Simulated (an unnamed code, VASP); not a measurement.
## MnS in VASP and in the unnamed code

```
CELL_PARAMETERS angstrom
0.00000 2.61225 2.61225
2.61225 0.00000 2.61225
2.61225 2.61225 0.00000
ATOMIC_POSITIONS crystal
Mn 0.00000 0.00000 0.00000
S 0.50000 0.50000 0.50000
```

Alike in both runs: task single point; functional BLYP; dispersion D3(BJ); k mesh 8 × 8 × 8; occupations gaussian, width 0.05 eV; collinear spin.

|  | VASP | unnamed code |
| --- | --- | --- |
| version | VASP 6.6.1 | unnamed code |
| potentials or method | VASP PAW PBE potentials, release 64 (Mn_pv, S) | scalar-relativistic, plane waves, PAW |
| plane-wave cutoff (eV) | 500 | 420 |
| valence electrons in the cell | 19 | 21 |

|  | VASP | unnamed code | unnamed code less VASP |
| --- | --- | --- | --- |
| gap on the k mesh at the Fermi level (eV) | none | none | - |
| pressure (GPa) | -7.4 | -7.3 | +0.04 |
| net moment per atom (μB) | 2.34 | 2.34 | 0.000 |
| size of the moment on the site where the two differ most (μB) | 0.13 | 0.17 | +0.041 |

VASP's potentials were made for PBE, not for BLYP. Site moments also hang on the region over which each program counts them. A gap of «none» marks a metal or a gap that the smearing closes. VASP's potentials hold 19 valence electrons a cell and the unnamed code's 21, so a difference there can come from the potentials and not from the codes.

Cost of the runs:

|  | VASP | unnamed code |
| --- | --- | --- |
| wall time | not given | 1.3 s |
| run on | 1 core | 4 threads |
| processor | Intel Xeon 8259CL | Arm Neoverse V2 |
| launch command | `mpirun -np 1 vasp_std > vasp.out` | `dft run input.yaml --threads 4 --pin off --max-ram 8192MiB --backend cpu --events-out ev --progress --plain --runs-dir out` |

Each run was timed once on a shared host, so it is rough. A run may also have computed things that aren't shown. The unnamed code was a development build. These times show the scale of the cost.
